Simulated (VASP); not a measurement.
Wanted: the native input for a VASP 6.6.1 run.

| Property | Result |
| --- | --- |
| Task | single point |
| Functional | PBE |
| Potentials or basis | VASP PAW PBE potentials, release 64 (Ru_pv, C) |
| Cutoff | 600 eV |
| k mesh | 4 × 4 × 4 |
| Occupations | gaussian, width 0.1 eV |
| Spin | no spin polarisation |
| Dipole correction | no |
| Further INCAR settings | ALGO = Normal; EDIFF = 1e-06; NBANDS = 41 |

The structure of Ru2C lies in POSCAR:

```
Ru2C
1.0
    0.0000000000      3.4965430110      3.4965430110
    3.4965430110      0.0000000000      3.4965430110
    3.4965430110      3.4965430110      0.0000000000
Ru C
4 2
Direct
    0.6250000000      0.6250000000      0.6250000000
    0.1250000000      0.6250000000      0.6250000000
    0.6250000000      0.6250000000      0.1250000000
    0.6250000000      0.1250000000      0.6250000000
    0.0000000000      0.0000000000      0.0000000000
    0.2500000000      0.2500000000      0.2500000000
```

The cell was generated, and may not be a known phase.

One way to write it, as run:

INCAR

```
PREC = Accurate
ENCUT = 600
EDIFF = 1E-6
ISMEAR = 0
SIGMA = 0.1
LREAL = False
LASPH = True
NELM = 120
ALGO = Normal
ISIF = 2
LWAVE = False
LCHARG = True
GGA = PE
LELF = True
LVHAR = True
NBANDS = 41
GGA_COMPAT = False
```

KPOINTS

```
Automatic mesh
0
Gamma
  4 4 4
```

Potentials or basis: VASP PAW PBE potentials, release 64 (Ru_pv, C).

The run is started by

```sh
$ cat potpaw_PBE.64/Ru_pv/POTCAR potpaw_PBE.64/C/POTCAR > POTCAR
$ mpirun -np 1 vasp_std > vasp.out
```

Results of the run:

- Pressure: -0.2 GPa
- Band gap on the k mesh: zero (bands 32 and 33 overlap by 0.30 eV)

Caveat: the k points lie up to 0.39 Å⁻¹ apart.

Run time: 55 s on 1 thread of Intel Xeon 8481C, on a shared host, peak memory 0.24 GiB.
